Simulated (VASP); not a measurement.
# MgO (Fm-3m) in VASP: elastic constants with r2SCAN

Aim: the elastic constants of MgO with r2SCAN.

Program: VASP 6.6.1. These are calculated values, not measurements. Logs are shortened: lines on timing, memory, paths and dates and some standing lists are left out, and cuts for length are marked.

## (1) The cell of the first run

It takes space group Fm-3m (No. 225, cubic). The conventional cell has a = 4.208 Å, b = 4.208 Å, c = 4.208 Å, α = 90.00°, β = 90.00°, γ = 90.00°. Within 2.8 Å of Mg (site symmetry m-3m) lie 6 O at 2.10 Å. Within 2.8 Å of O (site symmetry m-3m) lie 6 Mg at 2.10 Å.

## (2) Elastic constants, r2SCAN

File INCAR:

```
SYSTEM = MgO
  ALGO = Normal
  EDIFF = 1E-8
  ENCUT = 600
  IBRION = 6
  ISIF = 3
  ISMEAR = 0
  LASPH = .True.
  LCHARG = .False.
  LMIXTAU = .True.
  LREAL = .False.
  LWAVE = .False.
  METAGGA = R2SCAN
  NELM = 100
  NFREE = 2
  NSW = 1
  POTIM = 0.015
  PREC = Accurate
  SIGMA = 0.01
```

File KPOINTS:

```
k-points
0
Gamma
  12 12 12
  0 0 0
```

File POSCAR:

```
MgO
1.0
    0.0000000000      2.1038367547      2.1038367547
    2.1038367547      0.0000000000      2.1038367547
    2.1038367547      2.1038367547      0.0000000000
Mg O
1 1
Direct
    0.0000000000      0.0000000000      0.0000000000
    0.5000000000      0.5000000000      0.5000000000
```

Potentials or basis: VASP PAW PBE potentials, release 64 (Mg, O).

Started as:

```sh
> cat potpaw_PBE.64/Mg/POTCAR potpaw_PBE.64/O/POTCAR > POTCAR
> mpirun -np 1 vasp_std > vasp.out
```

OUTCAR:

```text
SYSTEM = MgO
   EDIFF = 1E-8
   ENCUT = 600
   IBRION = 6
   ISIF = 3
   ISMEAR = 0
   LASPH = .True.
   LREAL = .False.
   METAGGA = R2SCAN
   NELM = 100
   NFREE = 2
   NSW = 1
   POTIM = 0.015
   PREC = Accurate

 ion  position               nearest neighbor table
   1  0.000  0.000  0.000-   2 2.10   2 2.10   2 2.10   2 2.10   2 2.10   2 2.10
   2  0.500  0.500  0.500-   1 2.10   1 2.10   1 2.10   1 2.10   1 2.10   1 2.10

  LATTYP: Found a face centered cubic cell.
 ALAT       =     4.2076735094

  Lattice vectors:

 A1 = (   0.0000000000,   2.1038367547,   2.1038367547)
 A2 = (   2.1038367547,   0.0000000000,   2.1038367547)
 A3 = (   2.1038367547,   2.1038367547,   0.0000000000)

Analysis of symmetry for initial positions (statically):
=====================================================================
 Subroutine PRICEL returns:
 Original cell was already a primitive cell.

 Routine SETGRP: Setting up the symmetry group for a
 face centered cubic supercell.

 Subroutine GETGRP returns: Found 48 space group operations
 (whereof 48 operations were pure point group operations)
 out of a pool of 48 trial point group operations.

The static configuration has the point symmetry O_h .

Analysis of symmetry for dynamics (positions and initial velocities):
=====================================================================
 Subroutine PRICEL returns:
 Original cell was already a primitive cell.

 Routine SETGRP: Setting up the symmetry group for a
 face centered cubic supercell.

 Subroutine GETGRP returns: Found 48 space group operations
 (whereof 48 operations were pure point group operations)
 out of a pool of 48 trial point group operations.

The dynamic configuration has the point symmetry O_h .

 Subroutine INISYM returns: Found 48 space group operations
 (whereof 48 operations are pure point group operations),
 and found     1 'primitive' translations
[... 346 lines left out ...]
      2       2.7963      2.00000
      3       2.7966      2.00000
      4       2.7966      2.00000
      5       8.4351      0.00000
      6      19.6528      0.00000
      7      19.6532      0.00000
      8      19.6532      0.00000
[... 243 lines left out ...]
 k-point    24 :      -0.4167    0.1667    0.0000
  band No.  band energies     occupation
      1     -14.0802      2.00000
      2      -1.4235      2.00000
      3       1.2058      2.00000
      4       1.9906      2.00000
      5      12.8044      0.00000
      6      16.3452      0.00000
      7      18.1733      0.00000
      8      20.9509      0.00000

 [... further k-points ...]
[... 5 lines left out ...]
  --------------------------------------------------------------------------------------
  -------------------------------------------------------------------------------------
  Total       -0.1950812     -0.2046168     -0.2046168      0.0000000     -0.0000000      0.0000000
  in kB      -16.7826284    -17.6029623    -17.6029623      0.0000000     -0.0000000      0.0000000
  external PRESSURE =     -17.3295177 kB  Pullay stress =       0.0000000 kB
[... 17 lines left out ...]
  FREE ENERGIE OF THE ION-ELECTRON SYSTEM (eV)
  ---------------------------------------------------
  free  energy   TOTEN  =       -16.1640482144 eV

  energy  without entropy=      -16.1640482144  energy(sigma->0) =      -16.16404821

 INTERNAL STRAIN TENSORS FROM STRAINED CELLS
 ============================================

 INTERNAL STRAIN TENSOR FOR ION    1 for displacements in x,y,z  (eV/Angst):
          X           Y           Z          XY          YZ          ZX
  --------------------------------------------------------------------------------
  x     0.00000    -0.00000     0.00000     0.00000    -0.00000    -0.00000
  y    -0.00000    -0.00000    -0.00000    -0.00000     0.00000    -0.00000
  z     0.00000     0.00000    -0.00000     0.00000    -0.00000    -0.00000

 INTERNAL STRAIN TENSORS FROM DISPLACED ATOMS
 ============================================

 INTERNAL STRAIN TENSOR FOR ION    1 for displacements in x,y,z  (eV/Angst):
          X           Y           Z          XY          YZ          ZX
  --------------------------------------------------------------------------------
  x     0.00000     0.00000     0.00000     0.00000     0.00000     0.00000
  y     0.00000     0.00000     0.00000     0.00000     0.00000     0.00000
  z     0.00000     0.00000     0.00000     0.00000     0.00000     0.00000

 INTERNAL STRAIN TENSOR FOR ION    2 for displacements in x,y,z  (eV/Angst):
          X           Y           Z          XY          YZ          ZX
  --------------------------------------------------------------------------------
  x     0.00000     0.00000     0.00000     0.00000     0.00000     0.00000
  y     0.00000     0.00000     0.00000     0.00000     0.00000     0.00000
  z     0.00000     0.00000     0.00000     0.00000     0.00000     0.00000

 Eigenvectors and eigenvalues of the dynamical matrix
 ----------------------------------------------------

   1 f  =   11.945846 THz    75.057963 2PiTHz  398.470525 cm-1    49.404026 meV
             X         Y         Z           dx          dy          dz
      0.000000  0.000000  0.000000    -0.625560    0.000000   -0.000000
      2.103837  2.103837  2.103837     0.780176    0.000000   -0.000000
[... 21 lines left out ...]
   6 f/i=    0.069028 THz     0.433713 2PiTHz    2.302513 cm-1     0.285475 meV
             X         Y         Z           dx          dy          dz
      0.000000  0.000000  0.000000     0.000000    0.284309    0.726528
      2.103837  2.103837  2.103837     0.000000    0.227965    0.582544

--------------------------------------------------------------------------------------------------------

 ELASTIC MODULI CONTR FROM IONIC RELAXATION (kBar)
 Direction    XX          YY          ZZ          XY          YZ          ZX
 --------------------------------------------------------------------------------
 XX           0.0000      0.0000      0.0000      0.0000      0.0000      0.0000
 YY           0.0000      0.0000      0.0000      0.0000      0.0000      0.0000
 ZZ           0.0000      0.0000      0.0000      0.0000      0.0000      0.0000
 XY           0.0000      0.0000      0.0000      0.0000      0.0000      0.0000
 YZ           0.0000      0.0000      0.0000      0.0000      0.0000      0.0000
 ZX           0.0000      0.0000      0.0000      0.0000      0.0000      0.0000
 --------------------------------------------------------------------------------

 TOTAL ELASTIC MODULI (kBar)
 Direction    XX          YY          ZZ          XY          YZ          ZX
 --------------------------------------------------------------------------------
 XX        3070.0039    944.4039    944.4039      0.0000     -0.0000     -0.0000
 YY         944.4039   3070.0039    944.4039     -0.0000      0.0000      0.0000
 ZZ         944.4039    944.4039   3070.0039     -0.0000      0.0000      0.0000
 XY           0.0000     -0.0000     -0.0000   1572.3813      0.0000      0.0000
 YZ          -0.0000      0.0000      0.0000      0.0000   1572.3813      0.0000
 ZX          -0.0000      0.0000      0.0000      0.0000      0.0000   1572.3813
 --------------------------------------------------------------------------------
```

OSZICAR:

```text
N       E                     dE             d eps       ncg     rms          rms(c)
DAV:   1     0.131553588114E+02    0.13155E+02   -0.54815E+03  1296   0.104E+03
DAV:   2    -0.193336176504E+02   -0.32489E+02   -0.31527E+02  1408   0.166E+02
[... 275 lines left out ...]
DAV:   9    -0.161640472639E+02    0.25215E-05   -0.11140E-06  2752   0.160E-02    0.689E-04
DAV:  10    -0.161640484397E+02   -0.11758E-05   -0.14341E-07  3104   0.486E-03    0.289E-04
DAV:  11    -0.161640482689E+02    0.17081E-06   -0.41463E-09  2872   0.101E-03    0.394E-05
DAV:  12    -0.161640482186E+02    0.50332E-07   -0.22724E-09  1624   0.740E-04    0.298E-05
DAV:  13    -0.161640482058E+02    0.12819E-07   -0.14461E-10  1512   0.147E-04    0.195E-05
DAV:  14    -0.161640482144E+02   -0.86795E-08   -0.15997E-10  1488   0.162E-04
  17 F= -.16164048E+02 E0= -.16164048E+02  d E =-.203284E-76
```

stdout:

```text
POSCAR found type information on POSCAR MgO
 POSCAR found :  2 types and       2 ions
 scaLAPACK will be used
 -----------------------------------------------------------------------------
|                                                                             |
|                                                                             |
|     You enforced a specific xc type in the INCAR file but a different       |
|     I HOPE YOU KNOW WHAT YOU ARE DOING!                                     |
[... 32 lines left out ...]
 Finite differences progress:
 bond charge predicted
 Finite differences progress:
 bond charge predicted
 Finite differences progress:
 bond charge predicted
 Finite differences progress:
 bond charge predicted
 Finite differences progress:
 bond charge predicted
 Finite differences progress:
 bond charge predicted
 Finite differences progress:
```

It took 78 min on 1 thread of Oxide Virtual Turin-like, shared host; peak memory 0.26 GiB.

What came out:

```
Elastic constants C11, C12, C44                         : 305, 93, 157 GPa
Voigt bulk modulus                                      : 164 GPa
Highest phonon frequency at Γ, LO-TO splitting left out : 398 cm⁻¹
```

Phonon frequencies in cm⁻¹ (negative: imaginary):
| q point | frequencies |
| --- | --- |
| (0.000, 0.000, 0.000) | -2 -2 -2 398 398 398 |

Elastic tensor in Voigt notation (GPa, in the Cartesian axes of the cell as first typed):
```
305  93  93   0   0   0
 93 305  93   0   0   0
 93  93 305   0   0   0
  0   0   0 157   0   0
  0   0   0   0 157   0
  0   0   0   0   0 157
```

Clamped-ion elastic tensor (GPa):
```
305  93  93   0   0   0
 93 305  93   0   0   0
 93  93 305   0   0   0
  0   0   0 157   0   0
  0   0   0   0 157   0
  0   0   0   0   0 157
```

Pressure term: the cell is under a tension of 1.8 GPa (a pressure of −1.8 GPa), the mean of the first three numbers on OUTCAR's first "in kB" line. That line isn't among those quoted here. VASP's IBRION = 6 tables leave the pressure out of the nine constants of the upper-left block (C11, C12, …, C33). This is a convention, and it matters only for a stressed cell: the moduli and the test of stability need the slopes of stress against strain, which include it. So 1.8 GPa was taken from those nine, and the others, such as C44, are unchanged. That makes C11 305 GPa in place of 307, and the Voigt bulk modulus 164 GPa in place of 165. The table in the OUTCAR excerpt is as VASP printed it.

Caveat: the cell is under stress, which shifts elastic constants; the PAW data sets were made with another functional, which shifts forces and pressure a little.
